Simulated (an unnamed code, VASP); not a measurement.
## One calculation of Be4TeSe3, two programs

```
Be Te Se
1.0
     6.37020    0.00000    0.00000
     0.00000    6.37020    0.00000
     0.00000    0.00000    3.64764
Be Te Se
4 1 3
Cartesian
  4.8535 4.8535 0.0000
  1.5167 1.5167 0.0000
  1.5167 4.8535 0.0000
  4.8535 1.5167 0.0000
  3.1851 3.1851 0.0000
  3.1851 0.0000 1.8238
  0.0000 3.1851 1.8238
  0.0000 0.0000 0.0000
```

Alike in both runs: functional PBE; k mesh 3 × 3 × 2; occupations gaussian, width 0.15 eV; no spin polarisation.

The unnamed code relaxed the structure, and its values are those at the end. VASP's run is a single point on that final structure, the one shown.

|  | VASP | unnamed code |
| --- | --- | --- |
| version | VASP 6.6.1 | unnamed code |
| potentials or method | VASP PAW PBE potentials, release 64 (Be, Te, Se) | scalar-relativistic, plane waves, PAW |
| plane-wave cutoff (eV) | 600 | 420 |
| valence electrons in the cell | 32 | 72 |

```csv
,VASP,unnamed code,unnamed code less VASP
gap on the k mesh at the Fermi level (eV),0.18,0.18,-0.002
least direct gap on the mesh (eV),0.40,0.40,-0.003
pressure (GPa),0.2,0.1,-0.13
rms of the force components (eV/Å),0.025,0.026,+0.0008
```

The functional is the same, so the differences come from potentials, cutoffs and numerics. VASP's potentials hold 32 valence electrons a cell and the unnamed code's 72, so a difference there can come from the potentials and not from the codes.

The k mesh is coarse, so the values compare programs but aren't converged. Neither program's run includes spin-orbit coupling.

Cost of the runs:

|  | unnamed code | VASP |
| --- | --- | --- |
| wall time | 60 s | not given |
| run on | 1 thread | 1 core |
| processor | Intel Xeon Platinum 8488C (Sapphire Rapids) | AMD EPYC (Zen 3) |
| launch command | `dft run input.yaml --threads 1 --pin off --max-ram 2560MiB --backend cpu --events-out ev --progress --plain --runs-dir out` | `mpirun -np 1 vasp_std > vasp.out` |

Each time is that of a single run on a host shared with other jobs, which can slow it. The unnamed code's time covers its whole relaxation, of 15 steps. The unnamed code was a development build. These times show the scale of the cost.
